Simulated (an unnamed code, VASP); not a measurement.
**Al2Ru: VASP beside the unnamed code**

```
CELL_PARAMETERS angstrom
3.12136 0.00000 0.00000
0.00000 3.12136 0.00000
0.08423 0.00000 8.42310
ATOMIC_POSITIONS crystal
Al 0.50000 0.50000 0.15908
Al 0.00000 0.00000 0.34092
Al 0.00000 0.00000 0.65908
Al 0.50000 0.50000 0.84092
Ru 0.00000 0.00000 0.00000
Ru 0.50000 0.50000 0.50000
```

Change from the starting cell: shear of c along a, cell held, atoms relaxed: +1.0 %.

Alike in both runs: functional PBEsol; k mesh 12 × 12 × 4; occupations gaussian, width 0.1 eV; no spin polarisation.

The unnamed code relaxed the structure, and its values are those at the end. VASP's run is a single point on that final structure, the one shown.

|  | VASP | unnamed code |
| --- | --- | --- |
| version | VASP 6.6.1 | unnamed code |
| potentials or method | VASP PAW PBE potentials, release 64 (Al, Ru_pv) | scalar-relativistic, plane waves, PAW |
| plane-wave cutoff (eV) | 520 | 420 |
| valence electrons in the cell | 40 | 44 |

```tsv
	VASP	unnamed code	unnamed code less VASP
gap on the k mesh at the Fermi level (eV)	none	none	-
pressure (GPa)	0.1	0.0	-0.11
```

VASP's potentials were made for PBE, not for PBEsol. A gap of «none» marks a metal or a gap that the smearing closes. VASP's potentials hold 40 valence electrons a cell and the unnamed code's 44, so a difference there can come from the potentials and not from the codes. The unnamed code's warnings: stress scf threshold loose.

Run times:

|  | VASP | unnamed code |
| --- | --- | --- |
| wall time | not given | 59 s |
| run on | 1 core | 1 thread |
| processor | Intel Xeon 8259CL | Intel Xeon Platinum 8259CL (Skylake/Cascade Lake) |
| launch command | `mpirun -np 1 vasp_std > vasp.out` | `dft run input.yaml --threads 1 --pin off --max-ram 2560MiB --backend cpu --events-out ev --progress --plain --runs-dir out` |

Each run was timed once on a shared host, so it is rough. The unnamed code's time covers its whole relaxation, of 2 steps. The unnamed code was a development build. These times show the scale of the cost.
